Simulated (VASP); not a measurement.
# TeRh2S (P-6m2) in VASP: electric field gradients with PBEsol

Aim: the electric field gradients of TeRh2S with PBEsol.

Everything below comes from runs of VASP 6.6.1. Logs are shortened: lines on timing, memory, paths and dates and some standing lists are left out, and cuts for length are marked.

## (1) The cell of the first run

It takes space group P-6m2 (No. 187, hexagonal). Conventional cell: a = 3.768 Å, b = 3.768 Å, c = 5.581 Å, α = 90.00°, β = 90.00°, γ = 120.00°. Te (site symmetry -6m2) has 6 Rh at 2.61 Å within 3.4 Å. Rh (site symmetry 3m) has 3 S at 2.55 Å and 3 Te at 2.61 Å and 2 Rh at 2.68 to 2.90 Å within 3.4 Å. S (site symmetry -6m2) has 6 Rh at 2.55 Å within 3.4 Å.

## (2) Electric field gradients, PBEsol

Input file INCAR:

```
ALGO = Normal
EDIFF = 1E-8
ENCUT = 520
GGA = PS
ISIF = 2
ISMEAR = -1
LASPH = T
LCHARG = F
LEFG = T
LREAL = F
LWAVE = F
NBANDS = 29
NELM = 100
PREC = Accurate
SIGMA = 0.15
```

Input file KPOINTS:

```
k-points
0
Gamma
  12 12 8
```

Input file POSCAR:

```
TeRh2S
1.0
    3.7675840248      0.0000000000      0.0000000000
   -1.8837920124      3.2628234764      0.0000000000
    0.0000000000      0.0000000000      5.5813256563
Te Rh S
1 2 1
Direct
    0.3333333333      0.6666666667      0.5000000000
    0.6666666667      0.3333333333      0.7599928383
    0.6666666667      0.3333333333      0.2400071617
    0.0000000000      0.0000000000      0.0000000000
```

Potentials or basis: VASP PAW PBE potentials, release 64 (Te, Rh_pv, S).

Run with:

```console
$ cat potpaw_PBE.64/Te/POTCAR potpaw_PBE.64/Rh_pv/POTCAR potpaw_PBE.64/S/POTCAR > POTCAR
$ mpirun -np 1 vasp_std > vasp.out
```

OUTCAR:

```text
EDIFF = 1E-8
   ENCUT = 520
   GGA = PS
   ISIF = 2
   ISMEAR = -1
   LASPH = T
   LREAL = F
   NELM = 100
   PREC = Accurate

 ion  position               nearest neighbor table
   1  0.333  0.667  0.500-   2 2.61   3 2.61   2 2.61   3 2.61   2 2.61   3 2.61
   2  0.667  0.333  0.760-   4 2.55   4 2.55   4 2.55   1 2.61   1 2.61   1 2.61   3 2.68   3 2.90

   3  0.667  0.333  0.240-   4 2.55   4 2.55   4 2.55   1 2.61   1 2.61   1 2.61   2 2.68   2 2.90

   4  0.000  0.000  0.000-   2 2.55   3 2.55   2 2.55   3 2.55   2 2.55   3 2.55

  LATTYP: Found a hexagonal cell.
 ALAT       =     3.7675840248
 C/A-ratio  =     1.4814070820

  Lattice vectors:

 A1 = (   3.7675840248,   0.0000000000,   0.0000000000)
 A2 = (  -1.8837920124,   3.2628234764,   0.0000000000)
 A3 = (   0.0000000000,   0.0000000000,   5.5813256563)

Analysis of symmetry for initial positions (statically):
=====================================================================
 Subroutine PRICEL returns:
 Original cell was already a primitive cell.

 Routine SETGRP: Setting up the symmetry group for a
 hexagonal supercell.

 Subroutine GETGRP returns: Found 12 space group operations
 (whereof 12 operations were pure point group operations)
 out of a pool of 24 trial point group operations.

The static configuration has the point symmetry D_3h.

Analysis of symmetry for dynamics (positions and initial velocities):
=====================================================================
 Subroutine PRICEL returns:
 Original cell was already a primitive cell.

 Routine SETGRP: Setting up the symmetry group for a
 hexagonal supercell.

 Subroutine GETGRP returns: Found 12 space group operations
 (whereof 12 operations were pure point group operations)
 out of a pool of 24 trial point group operations.

The dynamic configuration has the point symmetry D_3h.

 Subroutine INISYM returns: Found 12 space group operations
 (whereof 12 operations are pure point group operations),
 and found     1 'primitive' translations

----------------------------------------------------------------------------------------

                                     Primitive cell

  volume of cell :      68.6110

  direct lattice vectors                    reciprocal lattice vectors
     3.767584025  0.000000000  0.000000000     0.265422083  0.153241511  0.000000000
    -1.883792012  3.262823476  0.000000000     0.000000000  0.306483022  0.000000000
     0.000000000  0.000000000  5.581325656     0.000000000  0.000000000  0.179168904

  length of vectors
     3.767584025  3.767584025  5.581325656     0.306483022  0.306483022  0.179168904

  position of ions in fractional coordinates (direct lattice)
     0.333333333  0.666666667  0.500000000
     0.666666667  0.333333333  0.759992838
     0.666666667  0.333333333  0.240007162
     0.000000000  0.000000000  0.000000000

  ion indices of the primitive-cell ions
   primitive index   ion index
                 1           1
                 2           2
                 3           3
                 4           4

----------------------------------------------------------------------------------------

 KPOINTS: k-points

Automatic generation of k-mesh.
 Grid dimensions read from file:
 generate k-points for:   12   12    8

 Generating k-lattice:

  Cartesian coordinates                     Fractional coordinates (reciprocal lattice)
     0.022118507  0.012770126  0.000000000     0.083333333  0.000000000  0.000000000
     0.000000000  0.025540252  0.000000000     0.000000000  0.083333333  0.000000000
     0.000000000  0.000000000  0.022396113     0.000000000  0.000000000  0.125000000

  Length of vectors
     0.025540252  0.025540252  0.022396113

  Shift w.r.t. Gamma in fractional coordinates (k-lattice)
     0.000000000  0.000000000  0.000000000

 Subroutine IBZKPT returns following result:
 ===========================================

 Found     95 irreducible k-points:

 Following reciprocal coordinates:
            Coordinates               Weight
  0.000000  0.000000  0.000000      1.000000
  0.083333  0.000000  0.000000      6.000000
  0.166667  0.000000  0.000000      6.000000
  0.250000  0.000000  0.000000      6.000000
  0.333333 -0.000000  0.000000      6.000000
  0.416667 -0.000000  0.000000      6.000000
[... 16 lines left out ...]
  0.250000  0.000000  0.125000     12.000000
  0.333333 -0.000000  0.125000     12.000000
 [... further k-points ...]
   k-points           NKPTS =     95   k-points in BZ     NKDIM =     95   number of bands    NBANDS=     29
   number of dos      NEDOS =    301   number of ions     NIONS =      4
   total plane-waves  NPLWV =  32928
   dimension x,y,z NGX =    28 NGY =   28 NGZ =   42
   dimension x,y,z NGXF=    56 NGYF=   56 NGZF=   84
   ions per type =               1   2   1
   NGX,Y,Z   is equivalent  to a cutoff of  12.36, 12.36, 12.51 a.u.
   NGXF,Y,Z  is equivalent  to a cutoff of  24.71, 24.71, 25.02 a.u.
 SYSTEM =  unknown system
   PREC   = accura    normal or accurate (medium, high low for compatibility)
   ISTART =      0    job   : 0-new  1-cont  2-samecut
   ICHARG =      2    charge: 1-file 2-atom 10-const
   ISPIN  =      1    spin polarized calculation?
   LNONCOLLINEAR =      F non collinear calculations
   LSORBIT =      F    spin-orbit coupling
   LASPH  =      T    aspherical Exc in radial PAW
   ENCUT  =  520.0 eV  38.22 Ry    6.18 a.u.   7.01  7.01 10.38*2*pi/ulx,y,z
   NELM   =    100;   NELMIN=  2; NELMDL= -5     # of ELM steps
   EDIFF  = 0.1E-07   stopping-criterion for ELM
   LREAL  =      F    real-space projection
   EDIFFG = 0.1E-06   stopping-criterion for IOM
   NSW    =      0    number of steps for IOM
   IBRION =     -1    ionic relax: 0-MD 1-quasi-New 2-CG
   NFREE  =      0    steps in history (QN), initial steepest desc. (CG)
   ISIF   =      2    stress and relaxation
   ISYM   =      2    0-nonsym 1-usesym 2-fastsym
   POTIM  = 0.5000    time-step for ionic-motion
   TEBEG  =    0.0;   TEEND  =   0.0 temperature during run
   PSTRESS=    0.0 pullay stress
   NELECT =      42.0000    total number of electrons
   NUPDOWN=      -1.0000    fix difference up-down
   EMIN   =  10.00;   EMAX   =-10.00  energy-range for DOS
   EFERMI =   0.00;   METHOD = LEGACY
   ISMEAR =    -1;   SIGMA  =   0.15  broadening in eV -4-tet -1-fermi 0-gaus
   EFERMI_NEDOS =   21; number of points for ismear=-14 and -15
   IALGO  =     38    algorithm
   IMIX   =      4    mixing-type and parameters
     AMIX     =   0.40;   BMIX     =  1.00
     AMIX_MAG =   1.60;   BMIX_MAG =  1.00
  volume/ion in A,a.u.               =      17.15       115.75
  Fermi-wavevector in a.u.,A,eV,Ry     =   1.390038  2.626791 26.289249  1.932205
  Thomas-Fermi vector in A             =   2.514011
   LORBIT       =      0    0 simple, 1 ext, 2 COOP (PROOUT), +10 PAW based schemes
   GGA     = PS    functional components
   LHFCALC =     F    Hartree Fock is set to
   AEXX    =    0.0000 exact exchange contribution
   IVDW    =     0    specifies the selected vdW correction
   LEPSILON=     F    determine dielectric tensor
   LRPA    =     F    only Hartree local field effects (RPA)
 non-spin polarized calculation
  energy-cutoff  :      520.00
  volume of cell :       68.61
 maximum number of plane-waves:      1866
 NGX is ok and might be reduce to    28

 number of electron      41.9999997 magnetization

 Free energy of the ion-electron system (eV)
  ---------------------------------------------------
  ext. energy  EPLUGINS =         0.00000000
  ---------------------------------------------------
  free energy    TOTEN  =       -25.25617632 eV

  energy without entropy =      -25.07007256  energy(sigma->0) =      -25.16312444

 E-fermi :  10.1389     XC(G=0): -12.1007

 val. band max:       10.1346518935   @ k =   0.2500   0.0833   0.1250
 cond. band min:      10.1461760747   @ k =   0.1667   0.0833   0.2500
 fundamental gap:      0.0115241812
 Fermi energy:        10.1388750817

 k-point     1 :       0.0000    0.0000    0.0000
  band No.  band energies     occupation
      1     -36.4589      2.00000
      2     -36.1781      2.00000
      3     -36.1781      2.00000
      4     -36.1513      2.00000
      5     -36.1460      2.00000
      6     -36.1460      2.00000
[... 21 lines left out ...]
     28      16.3024      0.00000
     29      19.8878      0.00000

 k-point     2 :       0.0833    0.0000    0.0000
  band No.  band energies     occupation
      1     -36.4586      2.00000
      2     -36.1792      2.00000
      3     -36.1784      2.00000
      4     -36.1512      2.00000
      5     -36.1469      2.00000
      6     -36.1462      2.00000
[... 21 lines left out ...]
     28      16.7510      0.00000
     29      19.4526      0.00000

 k-point     3 :       0.1667    0.0000    0.0000
  band No.  band energies     occupation
      1     -36.4579      2.00000
      2     -36.1824      2.00000
      3     -36.1792      2.00000
      4     -36.1510      2.00000
      5     -36.1493      2.00000
      6     -36.1468      2.00000
[... 21 lines left out ...]
     28      17.7912      0.00000
     29      17.8960      0.00000

 k-point     4 :       0.2500    0.0000    0.0000
  band No.  band energies     occupation
      1     -36.4569      2.00000
      2     -36.1867      2.00000
      3     -36.1803      2.00000
      4     -36.1531      2.00000
      5     -36.1503      2.00000
      6     -36.1475      2.00000
[... 597 lines left out ...]
     28      17.7968      0.00000
     29      17.8317      0.00000

 k-point    23 :       0.2500    0.0000    0.1250
  band No.  band energies     occupation
      1     -36.4470      2.00000
      2     -36.1856      2.00000
      3     -36.1792      2.00000
      4     -36.1608      2.00000
      5     -36.1541      2.00000
      6     -36.1486      2.00000
[... 21 lines left out ...]
     28      17.8798      0.00000
     29      18.2139      0.00000

 k-point    24 :       0.3333   -0.0000    0.1250
  band No.  band energies     occupation
      1     -36.4460      2.00000
      2     -36.1899      2.00000
      3     -36.1803      2.00000
      4     -36.1604      2.00000
      5     -36.1575      2.00000
      6     -36.1494      2.00000
[... 21 lines left out ...]
     28      17.1693      0.00000
     29      18.0026      0.00000

 [... further k-points ...]

------------------------ aborting loop because EDIFF is reached ----------------------------------------

  FORCE on cell =-STRESS in cart. coord.  units (eV):
  Direction    XX          YY          ZZ          XY          YZ          ZX
  --------------------------------------------------------------------------------------
  -------------------------------------------------------------------------------------
  Total       -0.0026850     -0.0026850     -0.0294361      0.0000000      0.0000000      0.0000000
  in kB       -0.0626984     -0.0626984     -0.6873799      0.0000000      0.0000000      0.0000000
  external PRESSURE =      -0.2709255 kB  Pullay stress =       0.0000000 kB

 VOLUME and BASIS-vectors are now :
 -----------------------------------------------------------------------------
  energy-cutoff  :      520.00
  volume of cell :       68.61
      direct lattice vectors                 reciprocal lattice vectors
     3.767584025  0.000000000  0.000000000     0.265422083  0.153241511  0.000000000
    -1.883792012  3.262823476  0.000000000     0.000000000  0.306483022  0.000000000
     0.000000000  0.000000000  5.581325656     0.000000000  0.000000000  0.179168904

 POSITION                                       TOTAL-FORCE (eV/Angst)
 -----------------------------------------------------------------------------------
     -0.00000      2.17522      2.79066        -0.000000      0.000000      0.000000
      1.88379      1.08761      4.24177         0.000000     -0.000000     -0.006701
      1.88379      1.08761      1.33956         0.000000     -0.000000      0.006701
      0.00000      0.00000      0.00000        -0.000000      0.000000      0.000000
 -----------------------------------------------------------------------------------
    total drift:                                0.000000     -0.000000      0.000000

  FREE ENERGIE OF THE ION-ELECTRON SYSTEM (eV)
  ---------------------------------------------------
  free  energy   TOTEN  =       -25.2561763225 eV

  energy  without entropy=      -25.0700725576  energy(sigma->0) =      -25.16312444

 Electric field gradients (V/A^2)
---------------------------------------------------------------------
 ion       V_xx      V_yy      V_zz      V_xy      V_xz      V_yz
---------------------------------------------------------------------
   1      14.014    14.014   -28.028    -0.000     0.000     0.000
   2      -0.655    -0.654     1.309     0.001     0.000    -0.000
   3      -0.655    -0.654     1.309     0.001    -0.000     0.000
   4      -0.725    -0.724     1.449     0.001    -0.000    -0.000
---------------------------------------------------------------------

 Electric field gradients after diagonalization (V/A^2)
 (convention: |V_zz| > |V_xx| > |V_yy|)
----------------------------------------------------------------------
 ion       V_xx      V_yy      V_zz     asymmetry (V_yy - V_xx)/ V_zz
----------------------------------------------------------------------
   1      14.014    14.014   -28.028       0.000
   2      -0.655    -0.654     1.309       0.001
   3      -0.655    -0.654     1.309       0.001
   4      -0.725    -0.724     1.449       0.001
----------------------------------------------------------------------

           NMR quadrupolar parameters

 Cq : quadrupolar parameter    Cq=e*Q*V_zz/h
 eta: asymmetry parameters     (V_yy - V_xx)/ V_zz
 Q  : nuclear electric quadrupole moment in mb (millibarn)
----------------------------------------------------------------------
 ion       Cq(MHz)       eta       Q (mb)
----------------------------------------------------------------------
   1      -0.068       0.000       1.000
   2       0.003       0.001       1.000
   3       0.003       0.001       1.000
   4       0.004       0.001       1.000
----------------------------------------------------------------------
```

Wall time 3.7 min (1 thread of Intel Xeon 8481C, shared host); peak memory 0.3 GiB.

Results:

```yaml
Free_energy: -25.2562 eV
Pressure: 0.0 GPa
Largest_force: 0.007 eV/Å
Band_gap_on_the_k_mesh: zero (bands 21 and 22 overlap by 1.61 eV)
Largest_electric_field_gradient_by_atom: Te -28.0; Rh +1.3; S +1.4 V/Å²
```

Forces in eV/Å, atoms in the order of the input:
```
Te   0.000  0.000  0.000
Rh   0.000  0.000 -0.007
Rh   0.000  0.000  0.007
S    0.000  0.000  0.000
```

Levels at points of the mesh, in eV from the Fermi level:
| k point | band 18 | band 19 | band 20 | band 21 | band 22 | band 23 | band 24 | band 25 |
| --- | --- | --- | --- | --- | --- | --- | --- | --- |
| (0.00, 0.00, 0.00) | -1.49 | -1.32 | -1.32 | -0.65 | 0.96 | 2.56 | 3.25 | 3.25 |
| (0.50, 0.00, 0.00) | -1.95 | -1.77 | -1.24 | -1.00 | -0.25 | 2.18 | 3.02 | 4.37 |
| (0.00, 0.00, 0.50) | -2.44 | -1.97 | -1.31 | 0.78 | 0.78 | 2.36 | 2.36 | 5.01 |
| (0.50, 0.00, 0.50) | -1.80 | -1.80 | -1.45 | -0.18 | 0.96 | 1.42 | 1.46 | 3.32 |

Electric field gradients, principal values (V/Å²):
```
atom   least  middle  greatest (by size)
1 Te  14.014  14.014             -28.028
2 Rh  -0.654  -0.655               1.309
3 Rh  -0.654  -0.655               1.309
 4 S  -0.724  -0.725               1.449
```

Caveat: without QUAD_EFG the Cq values of the log hold for a quadrupole moment of 1 mb, not for the nuclei; the PAW data sets were made with another functional, which shifts forces and pressure a little; spin-orbit coupling is left out, which moves the levels of the heavy elements.
